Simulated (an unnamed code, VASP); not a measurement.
ZnS in VASP and in the unnamed code

The input POSCAR:

```
ZnS
1.0
    3.8445837916      0.0000000000      0.0000000000
   -1.9222918958      3.3295072305      0.0000000000
    0.0000000000      0.0000000000      6.3072508665
Zn S
2 2
Direct
    0.3333333333      0.6666666667      0.0003440772
    0.6666666667      0.3333333333      0.5003440772
    0.3333333333      0.6666666667      0.3746559228
    0.6666666667      0.3333333333      0.8746559228
```

File INCAR.step1:

```
SYSTEM = ZnS
  PREC = Accurate
  ENCUT = 520
  ISMEAR = 0
  SIGMA = 0.02
  LREAL = .False.
  LASPH = .True.
  NELM = 100
  GGA = PE
  ALGO = Normal
  EDIFF = 1E-4
  LWAVE = .True.
  LCHARG = .False.
```

Contents of INCAR.step2:

```
SYSTEM = ZnS
  PREC = Accurate
  ENCUT = 520
  EDIFF = 1E-7
  ISMEAR = 0
  SIGMA = 0.02
  LREAL = .False.
  LASPH = .True.
  NELM = 100
  ALGO = Normal
  ISIF = 2
  LWAVE = .False.
  LCHARG = .False.
  METAGGA = R2SCAN
  LMIXTAU = .True.
  IBRION = 2
  NSW = 60
  EDIFFG = -0.008
  ISTART = 1
```

Contents of KPOINTS:

```
regular mesh
0
Gamma
  6 6 4
  0 0 0
```

Input for the unnamed code:

```yaml
crystal:
  lattice:
    - [3.8445837916, 0.0, 0.0]
    - [-1.9222918958, 3.3295072305, 0.0]
    - [0.0, 0.0, 6.3072508665]
  atoms:
    - { symbol: Zn, position: [0.3333333333, 0.6666666667, 0.0003440772] }
    - { symbol: Zn, position: [0.6666666667, 0.3333333333, 0.5003440772] }
    - { symbol: S, position: [0.3333333333, 0.6666666667, 0.3746559228] }
    - { symbol: S, position: [0.6666666667, 0.3333333333, 0.8746559228] }
basis:
  ecutwfc: 500
kpoints:
  mp_grid: { grid: [6, 6, 4] }
hamiltonian:
  xc: r2scan
scf:
  occupations: { method: gaussian, width: 0.02 }
output:
  forces: true
  stress: true
  eigenvalues: true
relax:
  adjacent_minimum: "off"
  f_tol: 0.008
  max_steps: 40
```

Change from the starting cell: equal strain along all axes, cell held, atoms relaxed: +1.0 %.

Alike in both runs: task relaxation of the atoms; functional r2SCAN; k mesh 6 × 6 × 4; occupations gaussian, width 0.02 eV; no spin polarisation.

|  | VASP | unnamed code |
| --- | --- | --- |
| version | VASP 6.6.1 | unnamed code |
| potentials or method | VASP PAW PBE potentials, release 64 (Zn, S) | scalar-relativistic, plane waves, PAW |
| plane-wave cutoff (eV) | 520 | 500 |
| valence electrons in the cell | 36 | 36 |

```csv
,VASP,unnamed code,unnamed code less VASP
"gap on the k mesh at the Fermi level, each at its own relaxed structure (eV)",2.64,2.64,-0.008
```

VASP's potentials were made for PBE, not for r2SCAN. The unnamed code's warnings: stress scf threshold loose.

Time and hardware:

- unnamed code: 21 s of wall time on 1 thread of an Intel Xeon Platinum 8259CL (Skylake/Cascade Lake), started by `dft run input.yaml --threads 1 --pin off --max-ram 2560MiB --backend cpu --events-out ev --progress --plain --runs-dir out`.

Each time is that of a single run on a host shared with other jobs, which can slow it. The unnamed code's time covers its whole relaxation, of 2 steps. The unnamed code was a development build. These times show the scale of the cost.
